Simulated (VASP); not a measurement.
# Ni3Ge (P1) in VASP: a series of runs, part 2 of 2

VASP 6.6.1. The steps go on from the part before.

## Step 4: Single point, r2SCAN

Input file POSCAR:

```
Ni3Ge
1.0
    3.4921308755      0.0330371922      0.0133476459
    0.0330371922      3.5189143404     -0.0344976617
    0.0133476459     -0.0344976617      3.5199447481
Ni Ge
3 1
Direct
    0.4739496166      0.0232595574      0.5124385135
   -0.0224428142      0.4625648026      0.4958186937
    0.4663278887      0.5002115001     -0.0363427871
   -0.0032233850      0.0275891387     -0.0046931609
```

Input file INCAR.step1:

```
SYSTEM = Ni3Ge
PREC     = Accurate       ! precision mode
ENCUT    = 520            ! plane-wave cutoff, eV
ISMEAR   = 0              ! smearing method
SIGMA    = 0.1            ! smearing width, eV
LREAL    = .FALSE.        ! projectors in reciprocal space
LASPH    = .TRUE.         ! aspherical terms in the spheres
NELM     = 80             ! most SCF steps
NBANDS   = 30             ! bands
GGA      = PE             ! functional
ALGO     = Normal         ! electronic algorithm
EDIFF    = 1E-4           ! SCF threshold, eV
LWAVE    = .TRUE.         ! write WAVECAR
LCHARG   = .FALSE.        ! write CHGCAR
```

Input file INCAR.step2:

```
SYSTEM = Ni3Ge
PREC     = Accurate       ! precision mode
ENCUT    = 520            ! plane-wave cutoff, eV
EDIFF    = 1E-6           ! SCF threshold, eV
ISMEAR   = 0              ! smearing method
SIGMA    = 0.1            ! smearing width, eV
LREAL    = .FALSE.        ! projectors in reciprocal space
LASPH    = .TRUE.         ! aspherical terms in the spheres
NELM     = 80             ! most SCF steps
ALGO     = Normal         ! electronic algorithm
ISIF     = 2              ! what is computed and relaxed
LWAVE    = .FALSE.        ! write WAVECAR
LCHARG   = .FALSE.        ! write CHGCAR
METAGGA  = R2SCAN         ! meta-GGA
LMIXTAU  = .TRUE.       
NBANDS   = 30             ! bands
ISTART   = 1
```

Input file KPOINTS:

```
Automatic mesh
0
G
  6 6 6
  0 0 0
```

Potentials or basis: VASP PAW PBE potentials, release 64 (Ni, Ge_d).

The run is started by

```bash
$ cat potpaw_PBE.64/Ni/POTCAR potpaw_PBE.64/Ge_d/POTCAR > POTCAR
$ cp INCAR.step1 INCAR
$ mpirun -np 1 vasp_std > vasp.out
$ cp INCAR.step2 INCAR
$ mpirun -np 1 vasp_std > vasp.out
```

OUTCAR:

```text
SYSTEM = Ni3Ge
   PREC = Accurate
   ENCUT = 520
   EDIFF = 1E-6
   ISMEAR = 0
   LREAL = .FALSE.
   LASPH = .TRUE.
   NELM = 80
   ISIF = 2
   METAGGA = R2SCAN
   ISTART = 1

 ion  position               nearest neighbor table
   1  0.474  0.023  0.512-   3 2.29   2 2.30   2 2.36   4 2.37   3 2.46   4 2.48   4 2.50   4 2.57
                             3 2.58   2 2.62   3 2.64   2 2.65
   2  0.978  0.463  0.496-   1 2.30   4 2.31   4 2.35   1 2.36   3 2.38   3 2.42   3 2.53   3 2.60
                             1 2.62   4 2.63   1 2.65   4 2.68
   3  0.466  0.500  0.964-   1 2.29   4 2.36   2 2.38   2 2.42   4 2.45   1 2.46   4 2.47   2 2.53
                             1 2.58   2 2.60   1 2.64   4 2.65
   4  0.997  0.028  0.995-   2 2.31   2 2.35   3 2.36   1 2.37   3 2.45   3 2.47   1 2.48   1 2.50
                             1 2.57   2 2.63   3 2.65   2 2.68

  LATTYP: Found a triclinic cell.
 ALAT       =     3.4923126531
 B/A-ratio  =     1.4062617077
 C/A-ratio  =     1.7449356433
 COS(alpha) =     0.0048799845
 COS(beta)  =     0.5882935435
 COS(gamma) =     0.6976270717

  Lattice vectors:

 A1 = (  -3.4921308755,  -0.0330371922,  -0.0133476459)
 A2 = (  -3.4590936833,   3.4858771482,  -0.0478453076)
 A3 = (  -3.5385157136,  -3.5174538709,  -3.4987947323)

Analysis of symmetry for initial positions (statically):
=====================================================================
 Subroutine PRICEL returns:
 Original cell was already a primitive cell.

 Routine SETGRP: Setting up the symmetry group for a
 triclinic supercell.

 Subroutine GETGRP returns: Found  1 space group operations
 (whereof  1 operations were pure point group operations)
 out of a pool of  2 trial point group operations.

The static configuration has the point symmetry C_1 .
[... 131 lines left out ...]
   EFERMI =   0.00;   METHOD = LEGACY
   ISMEAR =     0;   SIGMA  =   0.10  broadening in eV -4-tet -1-fermi 0-gaus
   EFERMI_NEDOS =   21; number of points for ismear=-14 and -15
   IALGO  =     38    algorithm
   IMIX   =      4    mixing-type and parameters
     AMIX     =   0.40;   BMIX     =  1.00
     AMIX_MAG =   1.60;   BMIX_MAG =  1.00
  volume/ion in A,a.u.               =      10.81        72.96
  Fermi-wavevector in a.u.,A,eV,Ry     =   1.646555  3.111538 36.887362  2.711145
  Thomas-Fermi vector in A             =   2.736164
   LORBIT       =      0    0 simple, 1 ext, 2 COOP (PROOUT), +10 PAW based schemes
   METAGGA = R2SCAN    functional components
   LHFCALC =     F    Hartree Fock is set to
   AEXX    =    0.0000 exact exchange contribution
   IVDW    =     0    specifies the selected vdW correction
   LEPSILON=     F    determine dielectric tensor
   LRPA    =     F    only Hartree local field effects (RPA)
 non-spin polarized calculation
 Gauss-broadening in eV      SIGMA  =   0.10
  energy-cutoff  :      520.00
  volume of cell :       43.25
 maximum number of plane-waves:      1183
 NGX is ok and might be reduce to    28
   NGX = 13   NGY = 13   NGZ = 13

 number of electron      44.0000003 magnetization

 Free energy of the ion-electron system (eV)
  ---------------------------------------------------
  ext. energy  EPLUGINS =         0.00000000
  ---------------------------------------------------
  free energy    TOTEN  =       -50.25913703 eV

  energy without entropy =      -50.24984285  energy(sigma->0) =      -50.25448994

 E-fermi :  10.4379     XC(G=0): -14.8402

 val. band max:       10.4377159366   @ k =   0.3333  -0.0000   0.0000
 cond. band min:      10.4406063090   @ k =   0.0000   0.5000  -0.0000
 fundamental gap:      0.0028903724
 Fermi energy:        10.4379256622

 k-point     1 :       0.0000    0.0000    0.0000
  band No.  band energies     occupation
      1     -14.9940      2.00000
      2     -14.9923      2.00000
      3     -14.9819      2.00000
      4     -14.9772      2.00000
      5     -14.9717      2.00000
      6      -2.8004      2.00000
[... 781 lines left out ...]
     29      19.8668      0.00000
     30      23.3216      0.00000

 [... further k-points ...]

------------------------ aborting loop because EDIFF is reached ----------------------------------------

  FORCE on cell =-STRESS in cart. coord.  units (eV):
  Direction    XX          YY          ZZ          XY          YZ          ZX
  --------------------------------------------------------------------------------------
  -------------------------------------------------------------------------------------
  Total        3.1530439      3.0649539      2.8533390     -0.5138395      1.0778729     -0.3224456
  in kB      116.8133429    113.5498049    105.7099376    -19.0366245     39.9328226    -11.9458996
  external PRESSURE =     112.0243618 kB  Pullay stress =       0.0000000 kB

 VOLUME and BASIS-vectors are now :
 -----------------------------------------------------------------------------
  energy-cutoff  :      520.00
  volume of cell :       43.25
      direct lattice vectors                 reciprocal lattice vectors
     3.492130876  0.033037192  0.013347646     0.286387903 -0.002699648 -0.001112442
     0.033037192  3.518914340 -0.034497662    -0.002699648  0.284231312  0.002795882
     0.013347646 -0.034497662  3.519944748    -0.001112442  0.002795882  0.284126988

 POSITION                                       TOTAL-FORCE (eV/Angst)
 -----------------------------------------------------------------------------------
      1.66270      0.07983      1.80928         0.625162     -2.032320     -1.351618
      3.43566      1.64292      1.74235        -0.526207      2.244098     -0.617421
      1.65787      1.74236      3.38099         0.611856      1.142825      1.697071
      3.49507      0.09568      3.51578        -0.710812     -1.354604      0.271969
 -----------------------------------------------------------------------------------
    total drift:                                0.004537     -0.003340      0.007784

  FREE ENERGIE OF THE ION-ELECTRON SYSTEM (eV)
  ---------------------------------------------------
  free  energy   TOTEN  =       -50.2591370325 eV

  energy  without entropy=      -50.2498428526  energy(sigma->0) =      -50.25448994
```

OSZICAR.step1:

```text
N       E                     dE             d eps       ncg     rms          rms(c)
DAV:   1     0.323951343981E+03    0.32395E+03   -0.19755E+04  7226   0.340E+03
DAV:   2     0.169015055871E+02   -0.30705E+03   -0.29165E+03  6720   0.552E+02
DAV:   3    -0.231417510386E+02   -0.40043E+02   -0.39150E+02  7044   0.169E+02
DAV:   4    -0.244040859043E+02   -0.12623E+01   -0.12609E+01  7680   0.346E+01
DAV:   5    -0.244297344627E+02   -0.25649E-01   -0.25647E-01  8912   0.432E+00    0.181E+01
DAV:   6    -0.237760205988E+02    0.65371E+00   -0.26562E+01  7872   0.741E+01    0.134E+01
DAV:   7    -0.216004042860E+02    0.21756E+01   -0.95271E+00  7598   0.452E+01    0.465E+00
DAV:   8    -0.219242897875E+02   -0.32389E+00   -0.25948E+00  8768   0.335E+01    0.738E+00
DAV:   9    -0.215088922477E+02    0.41540E+00   -0.12578E+00  8394   0.246E+01    0.126E+00
DAV:  10    -0.215063398744E+02    0.25524E-02   -0.10666E-01  9444   0.487E+00    0.778E-01
DAV:  11    -0.215017024858E+02    0.46374E-02   -0.17019E-02  8492   0.219E+00    0.249E-01
DAV:  12    -0.215010383341E+02    0.66415E-03   -0.27647E-03  8824   0.878E-01    0.105E-01
DAV:  13    -0.215010235858E+02    0.14748E-04   -0.40776E-04  6948   0.349E-01
   1 F= -.21501024E+02 E0= -.21496217E+02  d E =-.961347E-02
```

Run time: 15 min. Hardware: 1 thread of Intel Xeon Platinum 8259CL at 2.50GHz (Skylake/Cascade Lake), shared host; peak memory 0.26 GiB.

What came out:

```
Free energy            : -50.2591 eV
Pressure               : 11.2 GPa
Largest force          : 2.520 eV/Å
Band gap on the k mesh : zero (bands 22 and 23 overlap by 0.25 eV)
```

Forces in eV/Å, atoms in the order of the input:
```
Ni   0.625 -2.032 -1.352
Ni  -0.526  2.244 -0.617
Ni   0.612  1.143  1.697
Ge  -0.711 -1.355  0.272
```

Stress tensor (GPa, compression positive):
```
11.68 -1.90 -1.19
-1.90 11.35  3.99
-1.19  3.99 10.57
```

Levels at points of the mesh, in eV from the Fermi level:
```
           k point  band 20  band 21  band 22  band 23  band 24  band 25
(0.00, 0.00, 0.00)    -0.36    -0.13    -0.01     0.01     0.03     4.39
(0.50, 0.00, 0.00)    -1.06    -0.69     0.01     3.80     3.95     5.22
(0.00, 0.50, 0.00)    -0.99    -0.71     0.00     3.60     3.68     5.43
(0.50, 0.50, 0.00)    -1.16    -0.92    -0.84     0.58     0.73     5.87
(0.00, 0.00, 0.50)    -1.12    -0.65     0.02     3.48     3.87     5.57
(0.50, 0.00, 0.50)    -1.18    -0.98    -0.78     0.60     0.65     5.32
(0.00, 0.50, 0.50)    -1.14    -1.00    -0.85     0.54     0.73     5.80
(0.50, 0.50, 0.50)    -1.23    -0.63    -0.30    -0.23    -0.10     0.79
```

Caveat: the cell stands under pressure; the PAW data sets were made with another functional, which shifts forces and pressure a little. Spin polarisation is off, so any magnetic state and its effect on volume and gap are missing.

## Step 5: Single point, r2SCAN (atoms moved at random and the cell strained at random)

POSCAR is that of step 4.

Input file INCAR.step1:

```
PREC = Accurate
ENCUT = 520
ISMEAR = 0
SIGMA = 0.1
LREAL = False
LASPH = True
NELM = 100
NBANDS = 30
GGA = PE
ALGO = Normal
EDIFF = 1E-4
LWAVE = True
LCHARG = False
```

Input file INCAR.step2:

```
PREC = Accurate
ENCUT = 520
EDIFF = 1E-7
ISMEAR = 0
SIGMA = 0.1
LREAL = False
LASPH = True
NELM = 100
ALGO = Normal
ISIF = 2
LWAVE = False
LCHARG = False
METAGGA = R2SCAN
LMIXTAU = True
NBANDS = 30
ISTART = 1
```

Input file KPOINTS:

```
regular mesh
0
Gamma
  8 8 8
```

The run is started by

```bash
$ cat potpaw_PBE.64/Ni/POTCAR potpaw_PBE.64/Ge_d/POTCAR > POTCAR
$ cp INCAR.step1 INCAR
$ mpirun -np 1 vasp_std > vasp.out
$ cp INCAR.step2 INCAR
$ mpirun -np 1 vasp_std > vasp.out
```

Run time: 24 min. Hardware: 1 thread of Intel Xeon Platinum 8259CL at 2.50GHz (Skylake/Cascade Lake), shared host; peak memory 0.39 GiB.

The run converged. Its results:

```
Free energy            : -50.2589 eV
Pressure               : 11.2 GPa
Largest force          : 2.513 eV/Å
Band gap on the k mesh : zero (bands 22 and 23 overlap by 0.25 eV)
```

Forces on the atoms (eV/Å):
```
Ni   0.626 -2.027 -1.347
Ni  -0.526  2.236 -0.619
Ni   0.611  1.146  1.695
Ge  -0.711 -1.356  0.271
```

Stress tensor (GPa, compression positive):
```
11.70 -1.88 -1.17
-1.88 11.30  3.97
-1.17  3.97 10.52
```

Levels at points of the mesh, in eV from the Fermi level:
| k point | band 20 | band 21 | band 22 | band 23 | band 24 | band 25 |
| --- | --- | --- | --- | --- | --- | --- |
| (0.00, 0.00, 0.00) | -0.35 | -0.12 | 0.01 | 0.02 | 0.04 | 4.40 |
| (0.50, 0.00, 0.00) | -1.05 | -0.67 | 0.02 | 3.81 | 3.96 | 5.23 |
| (0.00, 0.50, 0.00) | -0.98 | -0.70 | 0.02 | 3.62 | 3.69 | 5.44 |
| (0.50, 0.50, 0.00) | -1.14 | -0.91 | -0.83 | 0.59 | 0.74 | 5.88 |
| (0.00, 0.00, 0.50) | -1.11 | -0.63 | 0.03 | 3.49 | 3.88 | 5.58 |
| (0.50, 0.00, 0.50) | -1.17 | -0.97 | -0.76 | 0.62 | 0.66 | 5.33 |
| (0.00, 0.50, 0.50) | -1.13 | -0.99 | -0.84 | 0.55 | 0.75 | 5.81 |
| (0.50, 0.50, 0.50) | -1.21 | -0.61 | -0.29 | -0.21 | -0.09 | 0.80 |

Caveat: the cell differs from its parent crystal (atoms moved at random and the cell strained at random); the cell stands under pressure; the PAW data sets were made with another functional, which shifts forces and pressure a little.

## Step 6: The runs side by side

```csv
k mesh,gap on the mesh (eV),pressure (GPa),largest force (eV/Å)
2 × 2 × 2,none,8.3,2.77
4 × 4 × 4,none,11.3,2.55
6 × 6 × 6,none,11.2,2.52
8 × 8 × 8,none,11.2,2.51
```

Alike in all rows: task single point; level r2SCAN; potentials or basis VASP PAW PBE potentials, release 64 (Ni, Ge_d); no spin polarisation; cell as given; cutoff (eV) 520; smearing gaussian 0.1 eV.

Caveats: some runs use coarse meshes; the PAW data sets were made with another functional, which shifts forces and pressure a little; the cell stands under pressure (at least some runs).

Total energies depend on the potentials used, so only differences within one code and one set of settings carry meaning.

The gap in the log of VASP goes by the Fermi energy; the results here count the filled bands.